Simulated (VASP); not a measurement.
# HgTe (I-4m2) in VASP: single point with PBE

Aim: the single point of HgTe with PBE.

Program: VASP 6.6.1. These are calculated values, not measurements. Logs are shortened: lines on timing, memory, paths and dates and some standing lists are left out, and cuts for length are marked.

**1. The cell of the first run**

The structure is tetragonal, space group I-4m2 (No. 119). Conventional cell: a = 4.805 Å, b = 4.805 Å, c = 6.578 Å, α = 90.00°, β = 90.00°, γ = 90.00°. Within 3.8 Å of Hg (site symmetry -4m2) lie 4 Te at 2.91 Å. Te (site symmetry -4m2) has 4 Hg at 2.91 Å within 3.8 Å.

**2. Single point, PBE (biaxial xy strain +3.3%)**

Contents of INCAR:

```
SYSTEM = HgTe
PREC = Accurate
ENCUT = 500
EDIFF = 1E-6
ISMEAR = -1
SIGMA = 0.02
LREAL = .False.
LASPH = .True.
NELM = 120
ALGO = Normal
ISIF = 2
LWAVE = .False.
LCHARG = .False.
GGA = PE
NBANDS = 16
GGA_COMPAT = .False.
```

Contents of KPOINTS:

```
regular mesh
0
Gamma
  6 6 6
  0 0 0
```

Contents of POSCAR:

```
HgTe
1.0
    0.0000000000      3.3973711817      3.2891578872
    3.3973711817      0.0000000000      3.2891578872
    3.3973711817      3.3973711817      0.0000000000
Hg Te
1 1
Direct
    0.0000000000      0.0000000000      0.0000000000
    0.2500000000      0.2500000000      0.2500000000
```

Potentials or basis: VASP PAW PBE potentials, release 64 (Hg, Te).

Run with:

```bash
> cat potpaw_PBE.64/Hg/POTCAR potpaw_PBE.64/Te/POTCAR > POTCAR
> mpirun -np 1 vasp_std > vasp.out
```

OUTCAR:

```text
SYSTEM = HgTe
   PREC = Accurate
   ENCUT = 500
   EDIFF = 1E-6
   ISMEAR = -1
   LREAL = .False.
   LASPH = .True.
   NELM = 120
   ISIF = 2
   GGA = PE

 ion  position               nearest neighbor table
   1  0.000  0.000  0.000-   2 2.91   2 2.91   2 2.91   2 2.91
   2  0.250  0.250  0.250-   1 2.91   1 2.91   1 2.91   1 2.91

  LATTYP: Found a body centered tetragonal cell.
 ALAT       =     4.8046084016
 C/A-ratio  =     1.3691679372

  Lattice vectors:

 A1 = (   0.0000000000,  -3.3973711817,  -3.2891578872)
 A2 = (   0.0000000000,   3.3973711817,  -3.2891578872)
 A3 = (   3.3973711817,   0.0000000000,   3.2891578872)

Analysis of symmetry for initial positions (statically):
=====================================================================
 Subroutine PRICEL returns:
 Original cell was already a primitive cell.

 Routine SETGRP: Setting up the symmetry group for a
 body centered tetragonal supercell.

 Subroutine GETGRP returns: Found  8 space group operations
 (whereof  8 operations were pure point group operations)
 out of a pool of 16 trial point group operations.

The static configuration has the point symmetry D_2d.

Analysis of symmetry for dynamics (positions and initial velocities):
=====================================================================
 Subroutine PRICEL returns:
 Original cell was already a primitive cell.

 Routine SETGRP: Setting up the symmetry group for a
 body centered tetragonal supercell.

 Subroutine GETGRP returns: Found  8 space group operations
 (whereof  8 operations were pure point group operations)
 out of a pool of 16 trial point group operations.

The dynamic configuration has the point symmetry D_2d.

 Subroutine INISYM returns: Found  8 space group operations
 (whereof  8 operations are pure point group operations),
 and found     1 'primitive' translations

----------------------------------------------------------------------------------------

                                     Primitive cell

  volume of cell :      75.9278

  direct lattice vectors                    reciprocal lattice vectors
     0.000000000  3.397371182  3.289157887    -0.147172615  0.147172615  0.152014594
     3.397371182  0.000000000  3.289157887     0.147172615 -0.147172615  0.152014594
     3.397371182  3.397371182  0.000000000     0.147172615  0.147172615 -0.152014594

  length of vectors
     4.728709185  4.728709185  4.804608402     0.257736287  0.257736287  0.257736287

  position of ions in fractional coordinates (direct lattice)
[... 79 lines left out ...]
   EDIFF  = 0.1E-05   stopping-criterion for ELM
   LREAL  =      F    real-space projection
   EDIFFG = 0.1E-04   stopping-criterion for IOM
   NSW    =      0    number of steps for IOM
   IBRION =     -1    ionic relax: 0-MD 1-quasi-New 2-CG
   NFREE  =      0    steps in history (QN), initial steepest desc. (CG)
   ISIF   =      2    stress and relaxation
   ISYM   =      2    0-nonsym 1-usesym 2-fastsym
   POTIM  = 0.5000    time-step for ionic-motion
   TEBEG  =    0.0;   TEEND  =   0.0 temperature during run
   PSTRESS=    0.0 pullay stress
   NELECT =      18.0000    total number of electrons
   NUPDOWN=      -1.0000    fix difference up-down
   EMIN   =  10.00;   EMAX   =-10.00  energy-range for DOS
   EFERMI =   0.00;   METHOD = LEGACY
   ISMEAR =    -1;   SIGMA  =   0.02  broadening in eV -4-tet -1-fermi 0-gaus
   EFERMI_NEDOS =   21; number of points for ismear=-14 and -15
   IALGO  =     38    algorithm
   IMIX   =      4    mixing-type and parameters
     AMIX     =   0.40;   BMIX     =  1.00
     AMIX_MAG =   1.60;   BMIX_MAG =  1.00
  volume/ion in A,a.u.               =      37.96       256.19
  Fermi-wavevector in a.u.,A,eV,Ry     =   1.013208  1.914686 13.967621  1.026591
  Thomas-Fermi vector in A             =   2.146364
   LORBIT       =      0    0 simple, 1 ext, 2 COOP (PROOUT), +10 PAW based schemes
   GGA     = PE    functional components
   LHFCALC =     F    Hartree Fock is set to
   AEXX    =    0.0000 exact exchange contribution
   IVDW    =     0    specifies the selected vdW correction
   LEPSILON=     F    determine dielectric tensor
   LRPA    =     F    only Hartree local field effects (RPA)
 non-spin polarized calculation
  energy-cutoff  :      500.00
  volume of cell :       75.93
 maximum number of plane-waves:      1940
 NGX is ok and might be reduce to    36

 number of electron      17.9999998 magnetization

 Free energy of the ion-electron system (eV)
  ---------------------------------------------------
  ext. energy  EPLUGINS =         0.00000000
  ---------------------------------------------------
  free energy    TOTEN  =        -3.63344889 eV

  energy without entropy =       -3.63328069  energy(sigma->0) =       -3.63336479

 E-fermi :   1.9609     XC(G=0):  -8.2156

 val. band max:        1.9088651797   @ k =   0.0000   0.0000   0.0000
 cond. band min:       1.9974119068   @ k =   0.0000   0.0000   0.0000
 fundamental gap:      0.0885467271
 Fermi energy:         1.9608649735

 k-point     1 :       0.0000    0.0000    0.0000
  band No.  band energies     occupation
      1      -9.2790      2.00000
      2      -4.8027      2.00000
      3      -4.8027      2.00000
      4      -4.7978      2.00000
      5      -4.4116      2.00000
      6      -4.3963      2.00000
[... 433 lines left out ...]
      3      -4.5853      2.00000
      4      -4.5203      2.00000
      5      -4.3707      2.00000
      6      -4.1430      2.00000
[... 8 lines left out ...]
     15      12.1207      0.00000
     16      12.8376      0.00000

 [... further k-points ...]

------------------------ aborting loop because EDIFF is reached ----------------------------------------

  FORCE on cell =-STRESS in cart. coord.  units (eV):
  Direction    XX          YY          ZZ          XY          YZ          ZX
  --------------------------------------------------------------------------------------
  -------------------------------------------------------------------------------------
  Total       -0.5074840     -0.5074840     -0.2999820      0.0000000     -0.0000000      0.0000000
  in kB      -10.7085890    -10.7085890     -6.3300203      0.0000000     -0.0000000      0.0000000
  external PRESSURE =      -9.2490661 kB  Pullay stress =       0.0000000 kB

 VOLUME and BASIS-vectors are now :
 -----------------------------------------------------------------------------
  energy-cutoff  :      500.00
  volume of cell :       75.93
      direct lattice vectors                 reciprocal lattice vectors
     0.000000000  3.397371182  3.289157887    -0.147172615  0.147172615  0.152014594
     3.397371182  0.000000000  3.289157887     0.147172615 -0.147172615  0.152014594
     3.397371182  3.397371182  0.000000000     0.147172615  0.147172615 -0.152014594

 POSITION                                       TOTAL-FORCE (eV/Angst)
 -----------------------------------------------------------------------------------
      0.00000      0.00000      0.00000         0.000000      0.000000     -0.000000
      1.69869      1.69869      1.64458        -0.000000      0.000000      0.000000
 -----------------------------------------------------------------------------------
    total drift:                                0.000000      0.000000     -0.000000

  FREE ENERGIE OF THE ION-ELECTRON SYSTEM (eV)
  ---------------------------------------------------
  free  energy   TOTEN  =        -3.6334488937 eV

  energy  without entropy=       -3.6332806916  energy(sigma->0) =       -3.63336479
```

OSZICAR:

```text
N       E                     dE             d eps       ncg     rms          rms(c)
DAV:   1     0.994396028415E+02    0.99440E+02   -0.74659E+03   960   0.917E+02
DAV:   2    -0.271368658009E+00   -0.99711E+02   -0.92731E+02  1112   0.217E+02
DAV:   3    -0.379824348664E+01   -0.35269E+01   -0.35192E+01  1232   0.426E+01
DAV:   4    -0.383309903495E+01   -0.34856E-01   -0.34854E-01  1424   0.372E+00
DAV:   5    -0.383324799923E+01   -0.14896E-03   -0.14896E-03  1280   0.204E-01    0.590E+00
DAV:   6    -0.363918485554E+01    0.19406E+00   -0.38119E-01  1112   0.766E+00    0.485E+00
DAV:   7    -0.363366959676E+01    0.55153E-02   -0.81454E-02  1136   0.186E+00    0.199E+00
DAV:   8    -0.363336567823E+01    0.30392E-03   -0.77480E-03  1112   0.963E-01    0.418E-01
DAV:   9    -0.363340483894E+01   -0.39161E-04   -0.70701E-04  1272   0.284E-01    0.796E-02
DAV:  10    -0.363343534186E+01   -0.30503E-04   -0.86588E-05  1144   0.797E-02    0.424E-02
DAV:  11    -0.363344909920E+01   -0.13757E-04   -0.22062E-05  1168   0.298E-02    0.156E-02
DAV:  12    -0.363344889374E+01    0.20546E-06   -0.27731E-06  1152   0.978E-03
   1 F= -.36334489E+01 E0= -.36333648E+01  d E =-.168202E-03
```

It took 54 s on 1 thread of AMD EPYC 7R13, shared host; peak memory 0.22 GiB.

Results:

| Quantity | Value |
| --- | --- |
| Free energy | -3.6334 eV |
| Pressure | -0.9 GPa |
| Band gap on the k mesh | 0.09 eV |

Stress tensor (GPa, compression positive):
```
-1.07  0.00  0.00
 0.00 -1.07  0.00
 0.00  0.00 -0.63
```

Caveat: the cell differs from its parent crystal (biaxial xy strain +3.3%); spin-orbit coupling is left out, which moves the levels of the heavy elements.
